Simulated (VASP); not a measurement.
LiBr: single point with PBE

LiBr:

```
Li Br
1.0
     0.00000    2.75065    2.75065
     2.75065    0.00000    2.75065
     2.75065    2.75065    0.00000
Li Br
1 1
Direct
  0.00988 0.00138 0.99972
  0.49914 0.49988 0.50002
```

```json
{
 "Program": "VASP 6.6.1",
 "Task": "single point",
 "Functional": "PBE",
 "Potentials or basis": "VASP PAW PBE potentials, release 64 (Li_sv, Br)",
 "Cutoff": "750 eV",
 "k mesh": "3 × 3 × 3",
 "Occupations": "gaussian, width 0.01 eV",
 "Spin": "no spin polarisation"
}
```

```yaml
Pressure: 0.9 GPa
Largest_force: 0.019 eV/Å
Band_gap_on_the_k_mesh: 4.92 eV
```

Forces on the atoms (eV/Å):
```
Li  -0.001 -0.012 -0.014
Br   0.001  0.012  0.014
```

Levels at points of the mesh, in eV from the valence-band top:
```tsv
k point	band 2	band 3	band 4	band 5	band 6	band 7	band 8	band 9
(0.00, 0.00, 0.00)	-13.42	0.00	0.00	0.00	4.92	10.47	10.47	10.48
```

It took 21 s on 1 thread of Intel Xeon 8259CL, on a shared host, peak memory 0.2 GiB.

Caveat: the k points lie up to 0.66 Å⁻¹ apart. As with any semilocal functional, this PBE gap is likely too small.
